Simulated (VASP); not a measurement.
A run of VASP 6.6.1:

Contents of INCAR:

```
  PREC = Accurate
  ENCUT = 520
  EDIFF = 1E-7
  ISMEAR = 0
  SIGMA = 0.05
  LREAL = False
  LASPH = True
  NELM = 80
  ALGO = Fast
  ISIF = 2
  LWAVE = False
  LCHARG = False
  GGA = PE
  NBANDS = 44
```

File KPOINTS:

```
regular mesh
0
Gamma
  1 1 13
```

POSCAR

```
AlNi
1.0
   13.1000000000      0.0000000000      0.0000000000
    0.0000000000     13.6000000000      0.0000000000
    0.0000000000      0.0000000000      4.0914379709
Al Ni
5 5
Direct
    0.3438382454      0.5531816826      0.0000000000
    0.6561617546      0.5531816826      0.0000000000
    0.6561617546      0.3404549522      0.0000000000
    0.5000000000      0.5531816826      0.5000000000
    0.5000000000      0.3404549522      0.5000000000
    0.5000000000      0.6595450478      0.0000000000
    0.5000000000      0.4468183174      0.0000000000
    0.3438382454      0.4468183174      0.5000000000
    0.6561617546      0.6595450478      0.5000000000
    0.6561617546      0.4468183174      0.5000000000
```

Potentials or basis: VASP PAW PBE potentials, release 64 (Al, Ni).

The run is started by

```console
$ cat potpaw_PBE.64/Al/POTCAR potpaw_PBE.64/Ni/POTCAR > POTCAR
$ mpirun -np 1 vasp_std > vasp.out
```

Hardware: 1 thread of Oxide Virtual Turin-like Processor, on a shared host.

Q: How long does it take, and how much memory?

A: Run time: 8.6 min on 1 thread of Oxide Virtual Turin-like Processor, with other jobs on the host, peak memory 0.71 GiB. Counts: scf iterations 33, k points 7.
